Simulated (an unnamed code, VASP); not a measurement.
## LiCl in VASP and in the unnamed code

```
CELL_PARAMETERS angstrom
0.00000 2.73304 2.73304
2.73304 0.00000 2.73304
2.73304 2.73304 0.00000
ATOMIC_POSITIONS crystal
Li 0.00000 0.00000 0.00000
Cl 0.25000 0.25000 0.25000
```

Alike in both runs: task single point; functional HSE06; k mesh 6 × 6 × 6; no spin polarisation.

```csv
,VASP,unnamed code
version,VASP 6.6.1,unnamed code
potentials or method,"VASP PAW PBE potentials, release 64 (Li_sv, Cl)","plane waves, PAW"
plane-wave cutoff (eV),520,420
occupations,"gaussian, width 0.01 eV",fixed
valence electrons in the cell,10,10
```

VASP gave:

* gap on the k mesh at the Fermi level (eV): 7.38

Question: Which values does the unnamed code return?

Answer: gap on the k mesh at the Fermi level (eV): 7.39.

The unnamed code's warnings: stress exchange threshold loose, stress scf threshold loose.

Noted on VASP's run: the cutoff is under 1.25 times that of the potentials, so the pressure is a little rough.

How long it took:

|  | VASP | unnamed code |
| --- | --- | --- |
| wall time | not given | 31 s |
| run on | 1 core | 2 threads |
| processor | virtual AMD Turin | not recorded |
| launch command | `mpirun -np 1 vasp_std > vasp.out` | `dft run input.yaml --threads 2 --pin off --max-ram 2211MiB --backend cpu --events-out ev --progress --plain --runs-dir out` |

Each time is that of a single run on a host shared with other jobs, which can slow it. A run may also have computed things that aren't shown. The unnamed code was a development build.
